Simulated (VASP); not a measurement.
K: relaxation of cell and atoms with PBEsol

K:

```
K
1.0
    -1.94771    1.94771    1.83303
     1.94771   -1.94771    1.83303
     1.94771    1.94771   -1.83303
K
1
Direct
  0.00000 0.00000 0.00000
```

```json
{
  "Program": "VASP 6.6.1",
  "Task": "relaxation of cell and atoms",
  "Functional": "PBEsol",
  "Potentials or basis": "VASP PAW PBE potentials, release 64 (K_sv)",
  "Cutoff": "500 eV",
  "k mesh": "8 × 8 × 8",
  "Occupations": "gaussian, width 0.1 eV",
  "Spin": "no spin polarisation",
  "Dipole correction": "no",
  "Further INCAR settings": "ALGO = Normal; EDIFF = 1e-07; IBRION = 2; EDIFFG = -0.05; NSW = 80; ISIF = 3"
}
```

The relaxed volume is 68.42 Å³/atom, the relaxed cell is a = 4.466 Å, b = 4.466 Å, c = 4.466 Å, α = 108.05°, β = 108.05°, γ = 112.36° and the space group after relaxing (to 0.1 Å) is I4/mmm (No. 139). The energy gained by relaxing is 1193.7 meV/atom, the ionic steps are 5 and the pressure after relaxing is 0.0 GPa. The band gap on the k mesh is zero (an odd number of electrons rules out a gap without spin polarisation).

The path:
| step | energy change (eV) | largest force (eV/Å) | pressure (GPa) | volume (Å³) |
| --- | --- | --- | --- | --- |
| 1 | 0.0000 | 0.0000 | 17.51 | 27.81 |
| 2 | -0.8978 | 0.0000 | 5.22 | 41.93 |
| 3 | -1.1543 | 0.0000 | 1.20 | 56.47 |
| 4 | -1.1884 | 0.0000 | 0.36 | 63.91 |
| 5 | -1.1937 | 0.0000 | 0.04 | 68.42 |

Final structure:
```
CELL_PARAMETERS angstrom
-2.62329 2.62329 2.48560
2.62329 -2.62329 2.48560
2.62329 2.62329 -2.48560
ATOMIC_POSITIONS crystal
K 0.00000 0.00000 0.00000
```

Levels at points of the mesh, in eV from the Fermi level:
| k point | band 2 | band 3 | band 4 | band 5 | band 6 | band 7 |
| --- | --- | --- | --- | --- | --- | --- |
| (0.00, 0.00, 0.00) | -15.47 | -15.47 | -15.47 | -2.29 | 4.16 | 4.45 |
| (0.50, 0.00, 0.00) | -15.56 | -15.50 | -15.48 | 0.46 | 0.76 | 3.06 |
| (0.50, 0.50, 0.00) | -15.56 | -15.50 | -15.47 | 0.34 | 0.61 | 3.38 |
| (0.50, 0.50, 0.50) | -15.54 | -15.54 | -15.53 | 1.52 | 1.70 | 3.43 |

Run time: 53 s on 1 thread of AMD EPYC 7R13 Processor (Zen 3) (shared host), peak memory 0.11 GiB.

Caveat: the volume moved by over 15 % at a fixed basis, so the end points are rough; the PAW data sets were made with another functional, which shifts forces and pressure a little.
